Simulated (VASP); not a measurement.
Cs: single point with PBE

The system is Cs.

```
Cs
1.0
     5.47611    0.00000    0.00000
    -2.73805    4.74245    0.00000
     0.00000    0.00000   40.53385
Cs
9
Direct
  0.00000 0.00000 0.00000
  0.33333 0.66667 0.11111
  0.00000 0.00000 0.22222
  0.33333 0.66667 0.33333
  0.66667 0.33333 0.44444
  0.33333 0.66667 0.55556
  0.66667 0.33333 0.66667
  0.00000 0.00000 0.77778
  0.66667 0.33333 0.88889
```

```
Program             : VASP 6.6.1
Task                : single point
Functional          : PBE
Potentials or basis : VASP PAW PBE potentials, release 64 (Cs_sv)
Cutoff              : 500 eV
k mesh              : 9 × 9 × 2
Occupations         : gaussian, width 0.1 eV
Spin                : no spin polarisation
```

- Pressure: 0.0 GPa
- Band gap on the k mesh: zero (an odd number of electrons rules out a gap without spin polarisation)

Levels at points of the mesh, in eV from the Fermi level:
```
           k point  band 38  band 39  band 40  band 41  band 42  band 43  band 44  band 45
(0.00, 0.00, 0.00)    -1.55    -1.55    -1.20    -1.20    -0.68    -0.68    -0.17    -0.17
(0.00, 0.00, 0.50)    -1.64    -1.40    -1.40    -0.95    -0.95    -0.41    -0.41    -0.05
```

Wall time 13 min on 1 thread of Oxide Virtual Turin-like Processor, on a shared host, peak memory 1.4 GiB.

Caveat: spin-orbit coupling is left out, which moves the levels of the heavy elements.
